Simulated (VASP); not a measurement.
Write the native input for VASP 6.6.1 that does the following.

| Property | Result |
| --- | --- |
| Task | relaxation of cell and atoms |
| Functional | r2SCAN |
| Potentials or basis | VASP PAW PBE potentials, release 64 (Zr_sv, B) |
| Cutoff | 600 eV |
| k mesh | 10 × 10 × 8 |
| Occupations | fermi-dirac, width 0.05 eV |
| Spin | no spin polarisation |
| Target pressure | 2 GPa |
| Dipole correction | no |
| Further INCAR settings | ALGO = Normal; EDIFF = 1e-07; IBRION = 2; EDIFFG = -0.01; NSW = 60; ISIF = 3 |

Crystal: ZrB2.

```xyz
3
Lattice="3.1700 0.0000 0.0000 -1.5850 2.7453 0.0000 0.0000 0.0000 3.5330" Properties=species:S:1:pos:R:3 pbc="T T T"
Zr    0.0000    0.0000    0.0000
B     1.5850    0.9151    1.7665
B     0.0000    1.8302    1.7665
```

One way to write it, as run:

POSCAR

```
ZrB2
1.0
    3.1700000000      0.0000000000      0.0000000000
   -1.5850000000      2.7453005300      0.0000000000
    0.0000000000      0.0000000000      3.5330000000
Zr B
1 2
Direct
    0.0000000000      0.0000000000      0.0000000000
    0.6666666667      0.3333333333      0.5000000000
    0.3333333333      0.6666666667      0.5000000000
```

INCAR.step1

```
SYSTEM = ZrB2
PREC     = Accurate       ! precision mode
ENCUT    = 600            ! plane-wave cutoff, eV
ISMEAR   = -1             ! smearing method
SIGMA    = 0.05           ! smearing width, eV
LREAL    = .FALSE.        ! projectors in reciprocal space
LASPH    = .TRUE.         ! aspherical terms in the spheres
NELM     = 80             ! most SCF steps
GGA      = PE             ! functional
ALGO     = Normal         ! electronic algorithm
EDIFF    = 1E-4           ! SCF threshold, eV
LWAVE    = .TRUE.         ! write WAVECAR
LCHARG   = .FALSE.        ! write CHGCAR
```

INCAR.step2

```
SYSTEM = ZrB2
PREC     = Accurate       ! precision mode
ENCUT    = 600            ! plane-wave cutoff, eV
EDIFF    = 1E-7           ! SCF threshold, eV
ISMEAR   = -1             ! smearing method
SIGMA    = 0.05           ! smearing width, eV
LREAL    = .FALSE.        ! projectors in reciprocal space
LASPH    = .TRUE.         ! aspherical terms in the spheres
NELM     = 80             ! most SCF steps
ALGO     = Normal         ! electronic algorithm
ISIF     = 3              ! what is computed and relaxed
LWAVE    = .FALSE.        ! write WAVECAR
LCHARG   = .FALSE.        ! write CHGCAR
METAGGA  = R2SCAN         ! meta-GGA
LMIXTAU  = .TRUE.       
IBRION   = 2              ! ionic algorithm
NSW      = 60             ! ionic steps
EDIFFG   = -0.01          ! ionic threshold
PSTRESS  = 20.0         
ISTART   = 1
```

KPOINTS

```
regular mesh
0
G
  10 10 8
  0 0 0
```

Potentials or basis: VASP PAW PBE potentials, release 64 (Zr_sv, B).

Command:

```bash
$ cat potpaw_PBE.64/Zr_sv/POTCAR potpaw_PBE.64/B/POTCAR > POTCAR
$ cp INCAR.step1 INCAR
$ mpirun -np 1 vasp_std > vasp.out
$ cp INCAR.step2 INCAR
$ mpirun -np 1 vasp_std > vasp.out
```

It gave:

The relaxed volume is 10.21 Å³/atom and the relaxed cell is a = 3.158 Å, b = 3.158 Å, c = 3.544 Å, α = 90.00°, β = 90.00°, γ = 120.00°. The space group after relaxing (to 0.1 Å) is P6/mmm (No. 191), the energy change on relaxing (the run minimises the enthalpy) is +0.0 meV/atom and the ionic steps are 5. The pressure after relaxing is 2.0 GPa. The band gap on the k mesh is zero (bands 9 and 10 overlap by 0.94 eV).

Caveat: the cell is relaxed towards a set pressure, so the run minimises the enthalpy, not the energy; the PAW data sets were made with another functional, which shifts forces and pressure a little.

Run time: 11 min on 1 thread of Intel(R) Xeon(R) Platinum 8375C CPU @ 2.90GHz (Ice Lake), with other jobs on the host, peak memory 0.19 GiB.
